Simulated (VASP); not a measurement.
## GaSb: single point with PBE+D3(BJ)

The system is GaSb, a slab with vacuum.

```
CELL_PARAMETERS angstrom
4.34917 0.00000 0.00000
-2.17458 3.76649 0.00000
0.00000 0.00000 18.91029
ATOMIC_POSITIONS crystal
Ga 0.33333 0.66667 0.28117
Ga 0.50000 0.33333 0.46654
Sb 0.66667 0.33333 0.23797
Sb 0.83333 0.00000 0.42494
```

This cell differs from its parent crystal: layers slid over each other, then relaxed in part.

```json
{"Program": "VASP 6.6.1", "Task": "single point", "Functional": "PBE", "Dispersion": "D3(BJ)", "Potentials or basis": "VASP PAW PBE potentials, release 64 (Ga_d, Sb)", "Cutoff": "400 eV", "k mesh": "6 × 6 × 1", "Occupations": "gaussian, width 0.05 eV", "Spin": "no spin polarisation", "Dipole correction": "yes", "Further INCAR settings": "ALGO = Normal; EDIFF = 1e-06; NBANDS = 26; NELMDL = -8"}
```

The largest force is 0.183 eV/Å and the band gap on the k mesh is zero (bands 18 and 19 overlap by 0.06 eV). The dispersion energy per atom is -0.225 eV.

Forces in eV/Å, atoms in the order of the input:
```
Ga   0.116  0.002  0.015
Ga  -0.032  0.069  0.015
Sb  -0.019  0.100 -0.013
Sb  -0.064 -0.170 -0.017
```

Levels at points of the mesh, in eV from the Fermi level:
```csv
k point,band 15,band 16,band 17,band 18,band 19,band 20,band 21,band 22
"(0.00, 0.00, 0.00)",-0.63,-0.61,-0.13,-0.09,0.52,0.89,2.26,3.33
"(0.50, 0.00, 0.00)",-2.18,-2.02,-1.34,-0.12,-0.07,1.14,1.94,2.75
"(0.00, 0.50, 0.00)",-2.00,-1.89,-1.40,-0.79,0.24,1.26,1.85,3.05
"(0.50, 0.50, 0.00)",-2.06,-1.54,-1.30,-1.28,0.47,1.04,1.96,3.16
```

It took 3 min on 1 thread of Intel(R) Xeon(R) Processor (Emerald Rapids), on a shared host, peak memory 0.35 GiB.

Caveat: the cell differs from its parent crystal (layers slid over each other, then relaxed in part); spin-orbit coupling is left out, which moves the levels of the heavy elements.
